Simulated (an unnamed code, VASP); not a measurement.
C: VASP beside the unnamed code

```
C
1.0
     0.00000    1.78340    1.71206
     1.78340    0.00000    1.71206
     1.78340    1.78340    0.00000
C
2
Direct
  0.50000 0.50000 0.50000
  0.75000 0.75000 0.75000
```

Change from the starting cell: strain +0.000 along x and y, -0.040 along z, atoms carried along.

Alike in both runs: task single point; functional r2SCAN; k mesh 12 × 12 × 12; occupations gaussian, width 0.05 eV; no spin polarisation.

```csv
,VASP,unnamed code
version,VASP 6.6.1,unnamed code
potentials or method,"VASP PAW PBE potentials, release 64 (C_h)","scalar-relativistic, plane waves, PAW"
plane-wave cutoff (eV),1430,500
valence electrons in the cell,8,8
```

```tsv
	VASP	unnamed code	unnamed code less VASP
gap on the k mesh at the Fermi level (eV)	3.37	3.37	-0.002
least direct gap on the mesh (eV)	5.22	5.22	+0.002
pressure (GPa)	16.4	17.0	+0.67
traceless stress, the component that is largest in VASP (GPa)	26.91	26.84	-0.069
```

VASP's potentials were made for PBE, not for r2SCAN.

Cost of the runs:

- unnamed code: 2.5 s of wall time on 1 thread of an Intel Xeon Platinum 8259CL (Skylake/Cascade Lake), started by `dft run input.yaml --threads 1 --pin off --max-ram 2560MiB --backend cpu --events-out ev --progress --plain --runs-dir out`.

Each run was timed once on a shared host, so it is rough. A run may also have computed things that aren't shown. The unnamed code was a development build.
